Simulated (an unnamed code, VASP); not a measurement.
## One calculation of InSb, two programs

File POSCAR:

```
InSb
1.0
   -0.0166962996      3.2442842632      3.2764595878
    3.2442842632     -0.0166962996      3.2764595878
    3.2275879637      3.2275879637      0.0000000000
In Sb
1 1
Direct
   -0.0008821845     -0.0008821845      0.0008821845
    0.2508821845      0.2508821845      0.2491178155
```

INCAR.step1

```
PREC = Accurate
ENCUT = 400
EDIFF = 1E-5
ISMEAR = 0
SIGMA = 0.01
LREAL = False
LASPH = True
NELM = 120
ALGO = Normal
ISIF = 2
LWAVE = True
LCHARG = False
GGA = PE
NBANDS = 16
GGA_COMPAT = False
```

The input INCAR.step2:

```
PREC = Accurate
ENCUT = 400
EDIFF = 1E-6
ISMEAR = 0
SIGMA = 0.01
LREAL = False
LASPH = True
NELM = 120
ALGO = Normal
ISIF = 2
LWAVE = False
LCHARG = False
GGA = PE
LHFCALC = True
HFSCREEN = 0.2079
PRECFOCK = Normal
ISTART = 1
NBANDS = 16
GGA_COMPAT = False
```

The input KPOINTS:

```
Automatic mesh
0
Gamma
  4 4 4
```

Input for the unnamed code:

```yaml
crystal:
  lattice:
    - [-0.0166962996, 3.2442842632, 3.2764595878]
    - [3.2442842632, -0.0166962996, 3.2764595878]
    - [3.2275879637, 3.2275879637, 0.0]
  atoms:
    - { symbol: In, position: [-0.0008821845, -0.0008821845, 0.0008821845] }
    - { symbol: Sb, position: [0.2508821845, 0.2508821845, 0.2491178155] }
basis:
  ecutwfc: 420
kpoints:
  mp_grid: { grid: [4, 4, 4] }
  band_path:
    path:
      - [0.0, 0.0, 0.0]
      - [0.0, 0.0, 0.0]
      - [0.4156157892, 0.4156157892, 0.0]
      - [0.0, 0.4090756535, 0.4090756535]
      - [0.5, 0.5, 0.5]
      - [0.0, 0.5, 0.0]
    npoints: 1
hamiltonian:
  xc: hse06
  pseudopotentials: { kind: paw, paw: { folder: soft_1 } }
scf:
  occupations: { method: gaussian, width: 0.01 }
  n_extra_bands: 5
output:
  eigenvalues: true
```

Alike in both runs: task single point; functional HSE06; k mesh 4 × 4 × 4; occupations gaussian, width 0.01 eV; no spin polarisation.

```csv
,VASP,unnamed code
version,VASP 6.6.1,unnamed code
potentials or method,"VASP PAW PBE potentials, release 64 (In_d, Sb)","scalar-relativistic, plane waves, PAW"
plane-wave cutoff (eV),400,420
valence electrons in the cell,18,28
```

VASP gave:

- gap on the k mesh at the Fermi level (eV): 0.41
- least direct gap on the mesh (eV): 0.41

Estimate the unnamed code's values.

gap on the k mesh at the Fermi level (eV): 0.38; least direct gap on the mesh (eV): 0.38.

With one functional, cell and mesh, what is left measures potentials, basis and numerics. VASP's potentials hold 18 valence electrons a cell and the unnamed code's 28, so a difference there can come from the potentials and not from the codes.

Spin-orbit coupling is off throughout.

Time and hardware:

- unnamed code: 49 s of wall time on 3 threads of an Intel Xeon at 2.3 GHz, started by `dft run input.yaml --threads 3 --pin off --max-ram 6144MiB --backend cpu --events-out ev --progress --plain --runs-dir out`.

Each run was timed once on a shared host, so it is rough. A time includes anything else that the run computed. The unnamed code was a development build. These times show the scale of the cost.
